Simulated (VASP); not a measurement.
A run of VASP 6.6.1 is set up as follows.

The input INCAR:

```
SYSTEM = SnO2
  PREC = Accurate
  ENCUT = 520
  EDIFF = 1E-6
  ISMEAR = 0
  SIGMA = 0.02
  LREAL = .False.
  LASPH = .True.
  NELM = 60
  ALGO = Normal
  ISIF = 2
  LWAVE = .False.
  LCHARG = .False.
  GGA = PE
  IVDW = 12
  NBANDS = 20
```

KPOINTS

```
regular mesh
0
Gamma
  12 12 12
  0 0 0
```

The input POSCAR:

```
SnO2
1.0
    1.6188248130      0.9346289416      4.2923370236
   -1.6188248130      0.9346289416      4.2923370236
    0.0000000000     -1.8692578831      4.2923370236
Sn O
1 2
Direct
    0.5000000000      0.5000000000      0.5000000000
    0.2436146560      0.2436146560      0.2436146560
    0.7563853440      0.7563853440      0.7563853440
```

Potentials or basis: VASP PAW PBE potentials, release 64 (Sn_d, O).

The run is started by

```bash
$ cat potpaw_PBE.64/Sn_d/POTCAR potpaw_PBE.64/O/POTCAR > POTCAR
$ mpirun -np 1 vasp_std > vasp.out
```

**Question.** Estimate the dispersion energy per atom.

**Answer.** -0.201 eV.

**Question.** Predict the pressure.

**Answer.** 0.6 GPa.

**Question.** What does it give for the largest force?

**Answer.** 0.050 eV/Å.

**Question.** What does it give for the band gap on the k mesh?

**Answer.** 1.55 eV.

Forces on the atoms (eV/Å):
```
Sn   0.000  0.000  0.000
O    0.000  0.000  0.050
O    0.000  0.000 -0.050
```

Caveat: spin-orbit coupling is left out, which moves the levels of the heavy elements. A k mesh can miss the band edges.

Run time: the PBE+D3(BJ) single point behind this (3 atoms in its input) needed 93 s of wall time on one MPI rank of Intel Xeon 6975P-C (Granite Rapids). The host was shared with other jobs.
